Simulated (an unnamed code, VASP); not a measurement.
## One calculation of HfB, two programs

File INCAR:

```
SYSTEM = HfB
PREC = Accurate
ENCUT = 520
EDIFF = 1E-6
ISMEAR = 0
SIGMA = 0.1
LREAL = .FALSE.
LASPH = .TRUE.
NELM = 100
ALGO = Normal
ISIF = 2
LWAVE = .FALSE.
LCHARG = .FALSE.
GGA = PE
NBANDS = 21
```

The input KPOINTS:

```
Automatic mesh
0
G
  12 12 10
  0 0 0
```

The input POSCAR:

```
HfB
1.0
    2.4168983057      2.4168983057      0.0000000000
   -2.4168983057      2.4168983057      0.0000000000
    0.1025403109      0.1025403109      4.8337966114
Hf B
2 2
Direct
    0.5000000000      0.5000000000      0.0000000000
    0.0000000000      0.0000000000      0.5000000000
    0.0000000000      0.0000000000      0.0000000000
    0.5000000000      0.5000000000      0.5000000000
```

Input for the unnamed code:

```yaml
crystal:
  lattice:
    - [2.4168983057, 2.4168983057, 0.0]
    - [-2.4168983057, 2.4168983057, 0.0]
    - [0.1025403109, 0.1025403109, 4.8337966114]
  atoms:
    - { symbol: Hf, position: [0.5, 0.5, 0.0] }
    - { symbol: Hf, position: [0.0, 0.0, 0.5] }
    - { symbol: B, position: [0.0, 0.0, 0.0] }
    - { symbol: B, position: [0.5, 0.5, 0.5] }
basis:
  ecutwfc: 420
kpoints:
  mp_grid: { grid: [12, 12, 10] }
hamiltonian:
  xc: pbe
scf:
  occupations: { method: gaussian, width: 0.1 }
output:
  forces: true
  stress: true
  eigenvalues: true
```

Change from the starting cell: shear of c along a, cell held, atoms relaxed: +3.0 %.

Alike in both runs: task single point; functional PBE; k mesh 12 × 12 × 10; occupations gaussian, width 0.1 eV; no spin polarisation.

|  | VASP | unnamed code |
| --- | --- | --- |
| version | VASP 6.6.1 | unnamed code |
| potentials or method | VASP PAW PBE potentials, release 64 (Hf_pv, B), cutoff 520 eV | scalar-relativistic, plane waves, PAW |
| valence electrons in the cell | 26 | 58 |

```tsv
	VASP	unnamed code	unnamed code less VASP
gap on the k mesh at the Fermi level (eV)	none	none	-
pressure (GPa)	0.1	0.0	-0.05
traceless stress, the component that is largest in VASP (GPa)	-1.18	-1.22	-0.037
```

A gap of «none» marks a metal or a gap that the smearing closes. VASP's potentials hold 26 valence electrons a cell and the unnamed code's 58, so a difference there can come from the potentials and not from the codes.

Neither program's run includes spin-orbit coupling.
